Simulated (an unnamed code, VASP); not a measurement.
Two plane-wave programs on BP

The input POSCAR:

```
BP
1.0
    0.0000000000      2.2907263532      2.2907263532
    2.2907263532      0.0000000000      2.2907263532
    2.2907263532      2.2907263532      0.0000000000
B P
1 1
Direct
    0.0000000000      0.0000000000      0.0000000000
    0.2500000000      0.2500000000      0.2500000000
```

Contents of INCAR.step1:

```
PREC = Accurate
ENCUT = 550
ISMEAR = 0
SIGMA = 0.02
LREAL = F
LASPH = T
NELM = 120
NBANDS = 11
GGA = PE
ALGO = Normal
EDIFF = 1E-5
LWAVE = T
LCHARG = F
GGA_COMPAT = F
```

File INCAR.step2:

```
PREC = Accurate
ENCUT = 550
EDIFF = 1E-6
ISMEAR = 0
SIGMA = 0.02
LREAL = F
LASPH = T
NELM = 120
ALGO = Normal
ISIF = 2
LWAVE = F
LCHARG = F
METAGGA = R2SCAN
LMIXTAU = T
NBANDS = 11
ISTART = 1
GGA_COMPAT = F
```

KPOINTS

```
Automatic mesh
0
Gamma
  10 10 10
```

Input for the unnamed code:

```yaml
crystal:
  lattice:
    - [0.0, 2.2907263532, 2.2907263532]
    - [2.2907263532, 0.0, 2.2907263532]
    - [2.2907263532, 2.2907263532, 0.0]
  atoms:
    - { symbol: B, position: [0.0, 0.0, 0.0] }
    - { symbol: P, position: [0.25, 0.25, 0.25] }
basis:
  ecutwfc: 500
kpoints:
  mp_grid: { grid: [10, 10, 10] }
hamiltonian:
  xc: r2scan
scf:
  occupations: { method: gaussian, width: 0.02 }
output:
  forces: true
  stress: true
  eigenvalues: true
```

Alike in both runs: task single point; functional r2SCAN; k mesh 10 × 10 × 10; occupations gaussian, width 0.02 eV; no spin polarisation.

|  | VASP | unnamed code |
| --- | --- | --- |
| version | VASP 6.6.1 | unnamed code |
| potentials or method | VASP PAW PBE potentials, release 64 (B, P) | scalar-relativistic, plane waves, PAW |
| plane-wave cutoff (eV) | 550 | 500 |
| valence electrons in the cell | 8 | 8 |

```csv
,VASP,unnamed code,unnamed code less VASP
gap on the k mesh at the Fermi level (eV),1.48,1.45,-0.031
least direct gap on the mesh (eV),3.60,3.56,-0.040
pressure (GPa),-5.2,-4.7,+0.48
```

VASP's potentials were made for PBE, not for r2SCAN. The functional is the same, so the differences come from potentials, cutoffs and numerics.

Cost of the runs:

- unnamed code: 1.5 s of wall time on 1 thread of an Intel Xeon at 2.3 GHz, started by `dft run input.yaml --threads 1 --pin off --max-ram 3072MiB --backend cpu --events-out ev --progress --plain --runs-dir out`.

Each run was timed once on a host shared with other jobs, which can slow it. A run may also have computed things that aren't shown. The unnamed code was a development build.
